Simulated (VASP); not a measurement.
Set up this calculation in VASP 6.6.1, as the native input.

```yaml
Task: single point
Functional: PBE
Potentials_or_basis: VASP PAW PBE potentials, release 64 (Gd, N)
Cutoff: 600 eV
k_mesh: 7 × 7 × 7
Occupations: gaussian, width 0.05 eV
Spin: collinear spin
Starting_moments: "[7.61, -0.15] μB"
Fixed_moment: 7 μB
Hubbard_terms: Gd f U = 4.0 eV, J = 0.5 eV
Dipole_correction: no
LDAUTYPE: 1
Hund's_J: 0.5
Further_INCAR_settings: ALGO = Normal; EDIFF = 1e-06; NBANDS = 22
```

The structure of GdN lies in POSCAR:

```
GdN
1.0
    0.0000000000      2.4994985700      2.4994985700
    2.4994985700      0.0000000000      2.4994985700
    2.4994985700      2.4994985700      0.0000000000
Gd N
1 1
Direct
    0.5000000000      0.5000000000      0.5000000000
    0.0000000000      0.0000000000      0.0000000000
```

These files were run (other wordings do the same):

INCAR

```
SYSTEM = GdN
ALGO = Normal
EDIFF = 1E-6
ENCUT = 600
GGA = PE
GGA_COMPAT = .False.
ISIF = 2
ISMEAR = 0
ISPIN = 2
LASPH = .True.
LCHARG = .False.
LDAU = .True.
LDAUJ = 0.5 0
LDAUL = 3 -1
LDAUPRINT = 1
LDAUTYPE = 1
LDAUU = 4 0
LMAXMIX = 6
LORBIT = 11
LREAL = .False.
LWAVE = .False.
MAGMOM = 7.61 -0.15
NBANDS = 22
NELM = 200
NUPDOWN = 7.0
PREC = Accurate
SIGMA = 0.05
```

KPOINTS

```
k-points
0
Gamma
  7 7 7
  0 0 0
```

Potentials or basis: VASP PAW PBE potentials, release 64 (Gd, N).

The run is started by

```bash
$ cat potpaw_PBE.64/Gd/POTCAR potpaw_PBE.64/N/POTCAR > POTCAR
$ mpirun -np 1 vasp_std > vasp.out
```

Results of the run:

| Property | Result |
| --- | --- |
| Pressure | -0.2 GPa |
| Net moment | 7.00 μB per cell |
| Site moments | Gd +6.86; N -0.11 μB |
| Valence electrons inside the program's atomic spheres | Gd 15.21; N 3.62 |

Caveat: the total moment is fixed, so each spin has its own Fermi level and the state may be an excited one; a cell with one magnetic atom can't hold antiferromagnetic order, which such compounds often take.

It took 66 s on 1 thread of Intel Xeon 8481C (shared host), peak memory 0.2 GiB.
